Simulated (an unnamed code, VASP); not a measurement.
Two plane-wave programs on MgO

Contents of INCAR:

```
PREC     = Accurate       # precision mode
ENCUT    = 520            # plane-wave cutoff, eV
EDIFF    = 1E-6           # SCF threshold, eV
ISMEAR   = -1             # smearing method
SIGMA    = 0.02           # smearing width, eV
LREAL    = F              # projectors in reciprocal space
LASPH    = T              # aspherical terms in the spheres
NELM     = 100            # most SCF steps
ALGO     = Normal         # electronic algorithm
ISIF     = 2              # what is computed and relaxed
LWAVE    = F              # write WAVECAR
LCHARG   = T              # write CHGCAR
GGA      = PE             # functional
LELF     = T              # ELF
LVHAR    = T            
NBANDS   = 11             # bands
```

Contents of KPOINTS:

```
Automatic mesh
0
Gamma
  10 10 10
```

File POSCAR:

```
MgO
1.0
    2.6333178552      0.0000000000      0.0000000000
    0.0000000000      2.6333178552      0.0000000000
    0.0000000000      0.0000000000      2.6233491285
Mg O
1 1
Direct
    0.0000000000      0.0000000000      0.0000000000
    0.5000000000      0.5000000000      0.5000000000
```

Input for the unnamed code:

```yaml
crystal:
  lattice:
    - [2.6333178552, 0.0, 0.0]
    - [0.0, 2.6333178552, 0.0]
    - [0.0, 0.0, 2.6233491285]
  atoms:
    - { symbol: Mg, position: [0.0, 0.0, 0.0] }
    - { symbol: O, position: [0.5, 0.5, 0.5] }
kpoints:
  mp_grid: { grid: [10, 10, 10] }
  band_path:
    path: [[0.0, 0.0, 0.0], [0.0, 0.5, 0.0], [0.5, 0.5, 0.0], [0.5, 0.5, 0.5]]
    npoints: 1
hamiltonian:
  xc: pbe
scf:
  occupations: { method: fermi_dirac, width: 0.02 }
  n_extra_bands: 4
output:
  forces: true
  stress: true
  eigenvalues: true
```

Change from the starting cell: biaxial_xy strain +0.4%.

Alike in both runs: task single point; functional PBE; k mesh 10 × 10 × 10; occupations fermi-dirac, width 0.02 eV; no spin polarisation.

|  | VASP | unnamed code |
| --- | --- | --- |
| version | VASP 6.6.1 | unnamed code |
| potentials or method | VASP PAW PBE potentials, release 64 (Mg, O) | plane waves, PAW |
| plane-wave cutoff (eV) | 520 | 420 |
| valence electrons in the cell | 8 | 16 |

|  | VASP | unnamed code | unnamed code less VASP |
| --- | --- | --- | --- |
| gap on the k mesh at the Fermi level (eV) | 2.52 | 2.54 | +0.020 |
| pressure (GPa) | 4.3 | 5.0 | +0.74 |
| traceless stress, the component that is largest in VASP (GPa) | 1.68 | 1.67 | -0.009 |

VASP's potentials hold 8 valence electrons a cell and the unnamed code's 16, so a difference there can come from the potentials and not from the codes.

Time and hardware:

- unnamed code: 0.72 s of wall time on 4 threads of an Arm Neoverse V1, started by `dft run input.yaml --threads 4 --pin off --max-ram 3686MiB --backend cpu --events-out ev --progress --plain --runs-dir out`.

Each time is that of a single run on a shared host, so it is rough. A time includes anything else that the run computed. The unnamed code was a development build.
